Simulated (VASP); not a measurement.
# InSb (F-43m) in VASP: single point with PBE

Aim: the single point of InSb with PBE.

All numbers are computed with VASP 6.6.1; they aren't measurements. Logs are shortened: lines on timing, memory, paths and dates and some standing lists are left out, and cuts for length are marked.

## (1) The cell of the first run

The structure is cubic, space group F-43m (No. 216). Conventional cell: a = 6.635 Å, b = 6.635 Å, c = 6.635 Å, α = 90.00°, β = 90.00°, γ = 90.00°. In (site symmetry -43m) has 4 Sb at 2.87 Å within 3.8 Å. Sb (site symmetry -43m) has 4 In at 2.87 Å within 3.8 Å.

## (2) Single point, PBE

Input file POSCAR:

```
InSb
1.0
    0.0000000000      3.3175969549      3.3175969549
    3.3175969549      0.0000000000      3.3175969549
    3.3175969549      3.3175969549      0.0000000000
In Sb
1 1
Direct
    0.0000000000      0.0000000000      0.0000000000
    0.2500000000      0.2500000000      0.2500000000
```

Input file INCAR.step1:

```
PREC = Accurate
ENCUT = 400
EDIFF = 1E-6
ISMEAR = 0
SIGMA = 0.1
LREAL = False
LASPH = True
NELM = 120
ALGO = Normal
ISIF = 2
LWAVE = False
LCHARG = True
GGA = PE
NBANDS = 16
GGA_COMPAT = False
NEDOS = 2001
LORBIT = 11
```

Input file KPOINTS.step1:

```
Automatic mesh
0
Gamma
  12 12 12
```

Input file INCAR.step2:

```
PREC = Accurate
ENCUT = 400
EDIFF = 1E-6
ISMEAR = -5
SIGMA = 0.1
LREAL = False
LASPH = True
NELM = 120
ALGO = Normal
ISIF = 2
LWAVE = False
LCHARG = False
GGA = PE
LORBIT = 11
NEDOS = 1001
ICHARG = 11
GGA_COMPAT = False
```

Input file KPOINTS.step2:

```
Automatic mesh
0
Gamma
  18 18 18
```

Potentials or basis: VASP PAW PBE potentials, release 64 (In_d, Sb).

Command:

```console
> cat potpaw_PBE.64/In_d/POTCAR potpaw_PBE.64/Sb/POTCAR > POTCAR
> cp INCAR.step1 INCAR
> cp KPOINTS.step1 KPOINTS
> mpirun -np 1 vasp_std > vasp.out
> cp INCAR.step2 INCAR
> cp KPOINTS.step2 KPOINTS
> mpirun -np 1 vasp_std > vasp.out
```

OUTCAR:

```text
PREC = Accurate
   ENCUT = 400
   EDIFF = 1E-6
   ISMEAR = -5
   LREAL = False
   LASPH = True
   NELM = 120
   ISIF = 2
   GGA = PE
   LORBIT = 11
   ICHARG = 11

 ion  position               nearest neighbor table
   1  0.000  0.000  0.000-   2 2.87   2 2.87   2 2.87   2 2.87
   2  0.250  0.250  0.250-   1 2.87   1 2.87   1 2.87   1 2.87

  LATTYP: Found a face centered cubic cell.
 ALAT       =     6.6351939098

  Lattice vectors:

 A1 = (   0.0000000000,   3.3175969549,   3.3175969549)
 A2 = (   3.3175969549,   0.0000000000,   3.3175969549)
 A3 = (   3.3175969549,   3.3175969549,   0.0000000000)

Analysis of symmetry for initial positions (statically):
=====================================================================
 Subroutine PRICEL returns:
 Original cell was already a primitive cell.

 Routine SETGRP: Setting up the symmetry group for a
 face centered cubic supercell.

 Subroutine GETGRP returns: Found 24 space group operations
 (whereof 24 operations were pure point group operations)
 out of a pool of 48 trial point group operations.

The static configuration has the point symmetry T_d .

Analysis of symmetry for dynamics (positions and initial velocities):
=====================================================================
 Subroutine PRICEL returns:
 Original cell was already a primitive cell.

 Routine SETGRP: Setting up the symmetry group for a
 face centered cubic supercell.

 Subroutine GETGRP returns: Found 24 space group operations
 (whereof 24 operations were pure point group operations)
 out of a pool of 48 trial point group operations.

The dynamic configuration has the point symmetry T_d .

 Subroutine INISYM returns: Found 24 space group operations
 (whereof 24 operations are pure point group operations),
 and found     1 'primitive' translations

----------------------------------------------------------------------------------------

                                     Primitive cell

  volume of cell :      73.0299

  direct lattice vectors                    reciprocal lattice vectors
     0.000000000  3.317596955  3.317596955    -0.150711496  0.150711496  0.150711496
     3.317596955  0.000000000  3.317596955     0.150711496 -0.150711496  0.150711496
     3.317596955  3.317596955  0.000000000     0.150711496  0.150711496 -0.150711496

  length of vectors
     4.691790608  4.691790608  4.691790608     0.261039968  0.261039968  0.261039968

  position of ions in fractional coordinates (direct lattice)
     0.000000000  0.000000000  0.000000000
     0.250000000  0.250000000  0.250000000

  ion indices of the primitive-cell ions
   primitive index   ion index
                 1           1
                 2           2

----------------------------------------------------------------------------------------

 KPOINTS: Automatic mesh

Automatic generation of k-mesh.
 Grid dimensions read from file:
 generate k-points for:   18   18   18

 Generating k-lattice:

  Cartesian coordinates                     Fractional coordinates (reciprocal lattice)
    -0.008372861  0.008372861  0.008372861     0.055555556  0.000000000  0.000000000
     0.008372861 -0.008372861  0.008372861     0.000000000  0.055555556  0.000000000
     0.008372861  0.008372861 -0.008372861     0.000000000  0.000000000  0.055555556

  Length of vectors
     0.014502220  0.014502220  0.014502220

  Shift w.r.t. Gamma in fractional coordinates (k-lattice)
     0.000000000  0.000000000  0.000000000

 TETIRR: Found    806 inequivalent tetrahedra from    34992

 Subroutine IBZKPT returns following result:
 ===========================================

 Found    195 irreducible k-points:

 Following reciprocal coordinates:
            Coordinates               Weight
  0.000000  0.000000  0.000000      1.000000
  0.055556  0.000000  0.000000      8.000000
  0.111111  0.000000  0.000000      8.000000
  0.166667  0.000000  0.000000      8.000000
  0.222222  0.000000  0.000000      8.000000
  0.277778  0.000000  0.000000      8.000000
[... 16 lines left out ...]
 -0.277778  0.055556  0.000000     24.000000
 -0.222222  0.055556  0.000000     24.000000
 [... further k-points ...]
   k-points           NKPTS =    195   k-points in BZ     NKDIM =    195   number of bands    NBANDS=     13
   number of dos      NEDOS =   1001   number of ions     NIONS =      2
   total plane-waves  NPLWV =  32768
   dimension x,y,z NGX =    32 NGY =   32 NGZ =   32
   dimension x,y,z NGXF=    64 NGYF=   64 NGZF=   64
   ions per type =               1   1
   NGX,Y,Z   is equivalent  to a cutoff of  11.34, 11.34, 11.34 a.u.
   NGXF,Y,Z  is equivalent  to a cutoff of  22.68, 22.68, 22.68 a.u.
 SYSTEM =  unknown system
   PREC   = accura    normal or accurate (medium, high low for compatibility)
   ISTART =      0    job   : 0-new  1-cont  2-samecut
   ICHARG =     11    charge: 1-file 2-atom 10-const
   ISPIN  =      1    spin polarized calculation?
   LNONCOLLINEAR =      F non collinear calculations
   LSORBIT =      F    spin-orbit coupling
   LASPH  =      T    aspherical Exc in radial PAW
   ENCUT  =  400.0 eV  29.40 Ry    5.42 a.u.   7.65  7.65  7.65*2*pi/ulx,y,z
   NELM   =    120;   NELMIN=  2; NELMDL=  0     # of ELM steps
   EDIFF  = 0.1E-05   stopping-criterion for ELM
   LREAL  =      F    real-space projection
   EDIFFG = 0.1E-04   stopping-criterion for IOM
   NSW    =      0    number of steps for IOM
   IBRION =     -1    ionic relax: 0-MD 1-quasi-New 2-CG
   NFREE  =      0    steps in history (QN), initial steepest desc. (CG)
   ISIF   =      2    stress and relaxation
   ISYM   =      2    0-nonsym 1-usesym 2-fastsym
   POTIM  = 0.5000    time-step for ionic-motion
   TEBEG  =    0.0;   TEEND  =   0.0 temperature during run
   PSTRESS=    0.0 pullay stress
   NELECT =      18.0000    total number of electrons
   NUPDOWN=      -1.0000    fix difference up-down
   EMIN   =  10.00;   EMAX   =-10.00  energy-range for DOS
   EFERMI =   0.00;   METHOD = LEGACY
   ISMEAR =    -5;   SIGMA  =   0.10  broadening in eV -4-tet -1-fermi 0-gaus
   EFERMI_NEDOS =   21; number of points for ismear=-14 and -15
   IALGO  =     38    algorithm
   IMIX   =      4    mixing-type and parameters
     AMIX     =   0.40;   BMIX     =  1.00
     AMIX_MAG =   1.60;   BMIX_MAG =  1.00
  volume/ion in A,a.u.               =      36.51       246.42
  Fermi-wavevector in a.u.,A,eV,Ry     =   1.026436  1.939684 14.334713  1.053572
  Thomas-Fermi vector in A             =   2.160329
   LORBIT       =     11    0 simple, 1 ext, 2 COOP (PROOUT), +10 PAW based schemes
   GGA     = PE    functional components
   LHFCALC =     F    Hartree Fock is set to
   AEXX    =    0.0000 exact exchange contribution
   IVDW    =     0    specifies the selected vdW correction
   LEPSILON=     F    determine dielectric tensor
   LRPA    =     F    only Hartree local field effects (RPA)
 non-spin polarized calculation
 Fermi weights with tetrahedron method with Bloechl corrections
  energy-cutoff  :      400.00
  volume of cell :       73.03
 maximum number of plane-waves:      1363

 number of electron      17.9999998 magnetization

 Free energy of the ion-electron system (eV)
  ---------------------------------------------------
  ext. energy  EPLUGINS =         0.00000000
  ---------------------------------------------------
  free energy    TOTEN  =        -6.95373753 eV

  energy without entropy =       -6.95373753  energy(sigma->0) =       -6.95373753

 E-fermi :   4.3784     XC(G=0):  -8.3832

 val. band max:        4.3783781076   @ k =   0.0000   0.0000   0.0000
 cond. band min:       4.3783783439   @ k =   0.0000   0.0000   0.0000
 fundamental gap:      0.0000002363
 Fermi energy:         4.3783929212

 k-point     1 :       0.0000    0.0000    0.0000
  band No.  band energies     occupation
      1     -10.0896      2.00000
      2     -10.0896      2.00000
      3     -10.0896      2.00000
      4     -10.0216      2.00000
      5     -10.0216      2.00000
      6      -5.9075      2.00000
      7       3.7880      2.00000
      8       4.3784      2.00000
      9       4.3784      2.00000
     10       4.3784      0.00000
     11       7.3446      0.00000
     12       7.3446      0.00000
     13       7.3446      0.00000

 k-point     2 :       0.0556    0.0000    0.0000
  band No.  band energies     occupation
      1     -10.0906      2.00000
      2     -10.0891      2.00000
      3     -10.0891      2.00000
      4     -10.0216      2.00000
      5     -10.0216      2.00000
      6      -5.8821      2.00000
      7       3.3349      2.00000
      8       4.3381      2.00000
      9       4.3381      2.00000
     10       4.7168     -0.00000
     11       7.3826      0.00000
     12       7.4025      0.00000
     13       7.4025      0.00000

 k-point     3 :       0.1111    0.0000    0.0000
  band No.  band energies     occupation
      1     -10.0937      2.00000
      2     -10.0876      2.00000
      3     -10.0876      2.00000
      4     -10.0217      2.00000
      5     -10.0217      2.00000
      6      -5.8068      2.00000
      7       2.6343      2.00000
      8       4.2300      2.00000
      9       4.2300      2.00000
     10       5.0526      0.00000
     11       7.5566      0.00000
     12       7.5566      0.00000
     13       7.5637      0.00000
[... 305 lines left out ...]
 k-point    23 :      -0.2778    0.0556    0.0000
  band No.  band energies     occupation
      1     -10.1129      2.00000
      2     -10.0797      2.00000
      3     -10.0784      2.00000
      4     -10.0222      2.00000
      5     -10.0207      2.00000
      6      -5.2371      2.00000
      7       0.3271      2.00000
      8       3.3898      2.00000
      9       3.8075      2.00000
     10       5.2573      0.00000
     11       8.0439      0.00000
     12       8.1884      0.00000
     13       9.4074      0.00000

 k-point    24 :      -0.2222    0.0556    0.0000
  band No.  band energies     occupation
      1     -10.1071      2.00000
      2     -10.0822      2.00000
      3     -10.0807      2.00000
      4     -10.0225      2.00000
      5     -10.0209      2.00000
      6      -5.4383      2.00000
      7       0.9472      2.00000
      8       3.5346      2.00000
      9       3.9653      2.00000
     10       5.3409      0.00000
     11       7.8984      0.00000
     12       8.0402      0.00000
     13       8.8306      0.00000

 [... further k-points ...]
[... 5 lines left out ...]
  --------------------------------------------------------------------------------------
  -------------------------------------------------------------------------------------
  Total       -0.0102274     -0.0102274     -0.0102274      0.0000000      0.0000000     -0.0000000
  in kB       -0.2243760     -0.2243760     -0.2243760      0.0000000      0.0000000     -0.0000000
  external PRESSURE =      -0.2243760 kB  Pullay stress =       0.0000000 kB

 VOLUME and BASIS-vectors are now :
 -----------------------------------------------------------------------------
  energy-cutoff  :      400.00
  volume of cell :       73.03
      direct lattice vectors                 reciprocal lattice vectors
     0.000000000  3.317596955  3.317596955    -0.150711496  0.150711496  0.150711496
     3.317596955  0.000000000  3.317596955     0.150711496 -0.150711496  0.150711496
     3.317596955  3.317596955  0.000000000     0.150711496  0.150711496 -0.150711496

 POSITION                                       TOTAL-FORCE (eV/Angst)
 -----------------------------------------------------------------------------------
      0.00000      0.00000      0.00000         0.000000     -0.000000     -0.000000
      1.65880      1.65880      1.65880        -0.000000      0.000000      0.000000
 -----------------------------------------------------------------------------------
    total drift:                                0.000000      0.000000      0.000000

  FREE ENERGIE OF THE ION-ELECTRON SYSTEM (eV)
  ---------------------------------------------------
  free  energy   TOTEN  =        -6.9537375260 eV

  energy  without entropy=       -6.9537375260  energy(sigma->0) =       -6.95373753

 total charge

# of ion       s       p       d       tot
------------------------------------------
    1        0.875   0.652   9.859  11.387
    2        1.143   1.295   0.017   2.455
--------------------------------------------------
tot          2.018   1.947   9.876  13.842
```

Wall time 83 s (1 thread of Intel Xeon (Emerald Rapids), shared host); peak memory 0.28 GiB.

Results:

```yaml
Valence_electrons_inside_the_program's_atomic_spheres: In 11.39; Sb 2.46
```

Caveat: spin-orbit coupling is left out, which moves the levels of the heavy elements.
